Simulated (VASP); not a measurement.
# SiC (F-43m) in VASP: single point with PBE

Aim: the single point of SiC with PBE.

Everything below comes from runs of VASP 6.6.1. Logs are shortened: lines on timing, memory, paths and dates and some standing lists are left out, and cuts for length are marked.

## Step 1: The cell of the first run

The structure is cubic, space group F-43m (No. 216). Conventional cell: a = 4.380 Å, b = 4.380 Å, c = 4.380 Å, α = 90.00°, β = 90.00°, γ = 90.00°. Si (site symmetry -43m) has 4 C at 1.90 Å within 2.5 Å. Within 2.5 Å of C (site symmetry -43m) lie 4 Si at 1.90 Å.

## Step 2: Single point, PBE

INCAR

```
SYSTEM = SiC
ALGO     = Normal         ! electronic algorithm
EDIFF    = 1E-6           ! SCF threshold, eV
ENCUT    = 600            ! plane-wave cutoff, eV
GGA      = PE             ! functional
GGA_COMPAT= .False.      
ISIF     = 2              ! what is computed and relaxed
ISMEAR   = 0              ! smearing method
LASPH    = .True.         ! aspherical terms in the spheres
LCHARG   = .False.        ! write CHGCAR
LREAL    = Auto         
LWAVE    = .False.        ! write WAVECAR
NBANDS   = 86             ! bands
NELM     = 120            ! most SCF steps
PREC     = Accurate       ! precision mode
SIGMA    = 0.01           ! smearing width, eV
```

KPOINTS

```
k-points
0
Gamma
  1 1 1
  0 0 0
```

POSCAR

```
SiC
1.0
   -4.3797049987      4.3797049987     -4.3797049987
    4.3797049987      4.3797049987      4.3797049987
    4.3797049987     -4.3797049987     -4.3797049987
Si C
16 16
Direct
    0.0000000000      0.0000000000      0.7500000000
    0.0000000000      0.2500000000      0.5000000000
    0.0000000000      0.5000000000      0.2500000000
    0.0000000000      0.7500000000      0.0000000000
    0.2500000000      0.0000000000      0.5000000000
    0.2500000000      0.2500000000      0.2500000000
    0.2500000000      0.5000000000      0.0000000000
    0.2500000000      0.7500000000      0.7500000000
    0.5000000000      0.0000000000      0.2500000000
    0.5000000000      0.2500000000      0.0000000000
    0.5000000000      0.5000000000      0.7500000000
    0.5000000000      0.7500000000      0.5000000000
    0.7500000000      0.0000000000      0.0000000000
    0.7500000000      0.2500000000      0.7500000000
    0.7500000000      0.5000000000      0.5000000000
    0.7500000000      0.7500000000      0.2500000000
    0.0000000000      0.0000000000      0.0000000000
    0.0000000000      0.2500000000      0.7500000000
    0.0000000000      0.5000000000      0.5000000000
    0.0000000000      0.7500000000      0.2500000000
    0.2500000000      0.0000000000      0.7500000000
    0.2500000000      0.2500000000      0.5000000000
    0.2500000000      0.5000000000      0.2500000000
    0.2500000000      0.7500000000      0.0000000000
    0.5000000000      0.0000000000      0.5000000000
    0.5000000000      0.2500000000      0.2500000000
    0.5000000000      0.5000000000      0.0000000000
    0.5000000000      0.7500000000      0.7500000000
    0.7500000000      0.0000000000      0.2500000000
    0.7500000000      0.2500000000      0.0000000000
    0.7500000000      0.5000000000      0.7500000000
    0.7500000000      0.7500000000      0.5000000000
```

Potentials or basis: VASP PAW PBE potentials, release 64 (Si, C).

Command:

```sh
$ cat potpaw_PBE.64/Si/POTCAR potpaw_PBE.64/C/POTCAR > POTCAR
$ mpirun -np 1 vasp_gam > vasp.out
```

OUTCAR:

```text
SYSTEM = SiC
   EDIFF = 1E-6
   ENCUT = 600
   GGA = PE
   ISIF = 2
   ISMEAR = 0
   LASPH = .True.
   LREAL = Auto
   NELM = 120
   PREC = Accurate

 ion  position               nearest neighbor table
   1  0.000  0.000  0.750-  17 1.90  18 1.90  21 1.90  32 1.90   8 3.10  13 3.10  14 3.10   2 3.10
                             4 3.10   5 3.10   6 3.10  16 3.10  10 3.10   7 3.10  15 3.10  12 3.10
   2  0.000  0.250  0.500-  18 1.90  19 1.90  22 1.90  29 1.90   7 3.10  14 3.10  15 3.10   1 3.10
                             3 3.10   5 3.10   6 3.10  13 3.10  11 3.10   8 3.10  16 3.10   9 3.10
   3  0.000  0.500  0.250-  19 1.90  20 1.90  23 1.90  30 1.90   8 3.10  15 3.10  16 3.10   2 3.10
                             4 3.10   6 3.10   7 3.10  14 3.10  12 3.10   5 3.10  13 3.10  10 3.10
   4  0.000  0.750  0.000-  17 1.90  20 1.90  24 1.90  31 1.90   8 3.10  13 3.10  16 3.10   1 3.10
                             3 3.10   5 3.10   7 3.10  15 3.10   9 3.10   6 3.10  14 3.10  11 3.10
   5  0.250  0.000  0.500-  20 1.90  21 1.90  22 1.90  25 1.90   9 3.10  10 3.10  12 3.10   1 3.10
                             2 3.10   6 3.10   8 3.10   4 3.10  14 3.10  11 3.10   3 3.10  16 3.10
   6  0.250  0.250  0.250-  17 1.90  22 1.90  23 1.90  26 1.90   9 3.10  10 3.10  11 3.10   2 3.10
                             3 3.10   5 3.10   7 3.10   1 3.10  15 3.10  12 3.10   4 3.10  13 3.10
   7  0.250  0.500  0.000-  18 1.90  23 1.90  24 1.90  27 1.90  10 3.10  11 3.10  12 3.10   3 3.10
                             4 3.10   6 3.10   8 3.10   2 3.10  16 3.10   9 3.10   1 3.10  14 3.10
   8  0.250  0.750  0.750-  19 1.90  21 1.90  24 1.90  28 1.90   9 3.10  11 3.10  12 3.10   1 3.10
                             4 3.10   5 3.10   7 3.10   3 3.10  13 3.10  10 3.10   2 3.10  15 3.10
   9  0.500  0.000  0.250-  24 1.90  25 1.90  26 1.90  29 1.90  13 3.10  14 3.10  16 3.10   5 3.10
[... 17 lines left out ...]
  19  0.000  0.500  0.500-   2 1.90   3 1.90   8 1.90  15 1.90
  20  0.000  0.750  0.250-   3 1.90   4 1.90   5 1.90  16 1.90
  21  0.250  0.000  0.750-   1 1.90   5 1.90   8 1.90  10 1.90
  22  0.250  0.250  0.500-   2 1.90   5 1.90   6 1.90  11 1.90
[... 8 lines left out ...]
  31  0.750  0.500  0.750-   4 1.90  11 1.90  14 1.90  15 1.90
  32  0.750  0.750  0.500-   1 1.90  12 1.90  15 1.90  16 1.90

  LATTYP: Found a body centered cubic cell.
 ALAT       =     8.7594099974

  Lattice vectors:

 A1 = (  -4.3797049987,   4.3797049987,  -4.3797049987)
 A2 = (   4.3797049987,   4.3797049987,   4.3797049987)
 A3 = (   4.3797049987,  -4.3797049987,  -4.3797049987)

Analysis of symmetry for initial positions (statically):
=====================================================================
 Subroutine PRICEL returns following result:

  LATTYP: Found a face centered cubic cell.
 ALAT       =     4.3797049987

  Lattice vectors:

 A1 = (   2.1898524993,   0.0000000000,   2.1898524993)
[... 124 lines left out ...]
   NUPDOWN=      -1.0000    fix difference up-down
   EMIN   =  10.00;   EMAX   =-10.00  energy-range for DOS
   EFERMI =   0.00;   METHOD = LEGACY
   ISMEAR =     0;   SIGMA  =   0.01  broadening in eV -4-tet -1-fermi 0-gaus
   EFERMI_NEDOS =   21; number of points for ismear=-14 and -15
   IALGO  =     38    algorithm
   IMIX   =      4    mixing-type and parameters
     AMIX     =   0.40;   BMIX     =  1.00
     AMIX_MAG =   1.60;   BMIX_MAG =  1.00
  volume/ion in A,a.u.               =      10.50        70.87
  Fermi-wavevector in a.u.,A,eV,Ry     =   1.186716  2.242567 19.161000  1.408294
  Thomas-Fermi vector in A             =   2.322882
   LORBIT       =      0    0 simple, 1 ext, 2 COOP (PROOUT), +10 PAW based schemes
   GGA     = PE    functional components
   LHFCALC =     F    Hartree Fock is set to
   AEXX    =    0.0000 exact exchange contribution
   IVDW    =     0    specifies the selected vdW correction
   LEPSILON=     F    determine dielectric tensor
   LRPA    =     F    only Hartree local field effects (RPA)
 non-spin polarized calculation
 Gauss-broadening in eV      SIGMA  =   0.01
  energy-cutoff  :      600.00
  volume of cell :      336.04
 maximum number of plane-waves:      5649
 NGX is ok and might be reduce to    64

 number of electron     128.0000003 magnetization

 Free energy of the ion-electron system (eV)
  ---------------------------------------------------
  ext. energy  EPLUGINS =         0.00000000
  ---------------------------------------------------
  free energy    TOTEN  =      -237.00104066 eV

  energy without entropy =     -237.00104066  energy(sigma->0) =     -237.00104066

 E-fermi :   8.0948     XC(G=0): -11.2620

 val. band max:        8.0394325886   @ k =   0.0000   0.0000   0.0000
 cond. band min:       9.3365777419   @ k =   0.0000   0.0000   0.0000
 fundamental gap:      1.2971451533
 Fermi energy:         8.0947919745

 k-point     1 :       0.0000    0.0000    0.0000
  band No.  band energies     occupation
      1      -7.2902      2.00000
      2      -4.2941      2.00000
      3      -4.2941      2.00000
      4      -4.2941      2.00000
      5      -4.2941      2.00000
      6      -4.2941      2.00000
[... 68 lines left out ...]
     75      13.4487      0.00000
     76      13.4487      0.00000
 [bands above 76 left out]

------------------------ aborting loop because EDIFF is reached ----------------------------------------

  FORCE on cell =-STRESS in cart. coord.  units (eV):
  Direction    XX          YY          ZZ          XY          YZ          ZX
  --------------------------------------------------------------------------------------
  -------------------------------------------------------------------------------------
  Total        2.7815293      2.7815293      2.7815293      0.0000000      0.0000000     -0.0000000
  in kB       13.2617140     13.2617140     13.2617140      0.0000000      0.0000000     -0.0000000
  external PRESSURE =      13.2617140 kB  Pullay stress =       0.0000000 kB

 VOLUME and BASIS-vectors are now :
 -----------------------------------------------------------------------------
  energy-cutoff  :      600.00
  volume of cell :      336.04
      direct lattice vectors                 reciprocal lattice vectors
    -4.379704999  4.379704999 -4.379704999     0.000000000  0.114162940 -0.114162940
     4.379704999  4.379704999  4.379704999     0.114162940  0.114162940  0.000000000
     4.379704999 -4.379704999 -4.379704999     0.114162940  0.000000000 -0.114162940

 POSITION                                       TOTAL-FORCE (eV/Angst)
 -----------------------------------------------------------------------------------
      3.28478     -3.28478     -3.28478         0.000000      0.000000      0.000000
      3.28478     -1.09493     -1.09493         0.000000     -0.000000     -0.000000
      3.28478      1.09493      1.09493         0.000000     -0.000000      0.000000
      3.28478      3.28478      3.28478         0.000000      0.000000     -0.000000
      1.09493     -1.09493     -3.28478         0.000000     -0.000000      0.000000
      1.09493      1.09493     -1.09493        -0.000000      0.000000     -0.000000
[... 24 lines left out ...]
      2.18985      2.18985     -4.37970        -0.000000     -0.000000     -0.000000
      2.18985      4.37970     -2.18985        -0.000000      0.000000      0.000000
 -----------------------------------------------------------------------------------
    total drift:                               -0.000002     -0.000002      0.000002

  FREE ENERGIE OF THE ION-ELECTRON SYSTEM (eV)
  ---------------------------------------------------
  free  energy   TOTEN  =      -237.0010406557 eV

  energy  without entropy=     -237.0010406557  energy(sigma->0) =     -237.00104066
```

OSZICAR:

```text
N       E                     dE             d eps       ncg     rms          rms(c)
DAV:   1     0.908359022061E+03    0.90836E+03   -0.72402E+04   172   0.161E+03
DAV:   2    -0.146999575815E+03   -0.10554E+04   -0.98005E+03   256   0.286E+02
DAV:   3    -0.264111168873E+03   -0.11711E+03   -0.11518E+03   208   0.914E+01
DAV:   4    -0.267952135532E+03   -0.38410E+01   -0.38264E+01   208   0.173E+01
DAV:   5    -0.268042075580E+03   -0.89940E-01   -0.89813E-01   200   0.278E+00    0.351E+01
DAV:   6    -0.237923849369E+03    0.30118E+02   -0.10272E+02   192   0.236E+01    0.154E+01
DAV:   7    -0.237117993975E+03    0.80586E+00   -0.95327E+00   208   0.750E+00    0.700E+00
DAV:   8    -0.237007088912E+03    0.11091E+00   -0.64035E-01   178   0.220E+00    0.162E+00
DAV:   9    -0.236998150894E+03    0.89380E-02   -0.85535E-02   184   0.827E-01    0.310E-01
DAV:  10    -0.237000693232E+03   -0.25423E-02   -0.89053E-03   196   0.259E-01    0.157E-01
DAV:  11    -0.237001022037E+03   -0.32881E-03   -0.13270E-03   192   0.115E-01    0.418E-02
DAV:  12    -0.237001034374E+03   -0.12337E-04   -0.40826E-05   178   0.217E-02    0.143E-02
DAV:  13    -0.237001040383E+03   -0.60091E-05   -0.57443E-06   200   0.665E-03    0.883E-03
DAV:  14    -0.237001040656E+03   -0.27220E-06   -0.14291E-07    92   0.129E-03
   1 F= -.23700104E+03 E0= -.23700104E+03  d E =-.829549E-15
```

stdout:

```text
POSCAR found type information on POSCAR SiC
 POSCAR found :  2 types and      32 ions
 scaLAPACK will be used
 LDA part: xc-table for (Slater+PW92), standard interpolation
 POSCAR, INCAR and KPOINTS ok, starting setup
 FFT: planning ... GRIDC
 FFT: planning ... GRID_SOFT
 FFT: planning ... GRID
 WAVECAR not read
 entering main loop
```

Wall time 79 s (1 thread of Intel Xeon 8481C, shared host); peak memory 0.51 GiB.

What came out:

```
Free energy            : -237.0010 eV
Pressure               : 1.3 GPa
Band gap on the k mesh : 1.30 eV
```

Caveat: the k points lie up to 1.01 Å⁻¹ apart, too coarse for converged energies, forces and pressures; an odd mesh through Γ misses points on the zone boundary, where band edges can lie.
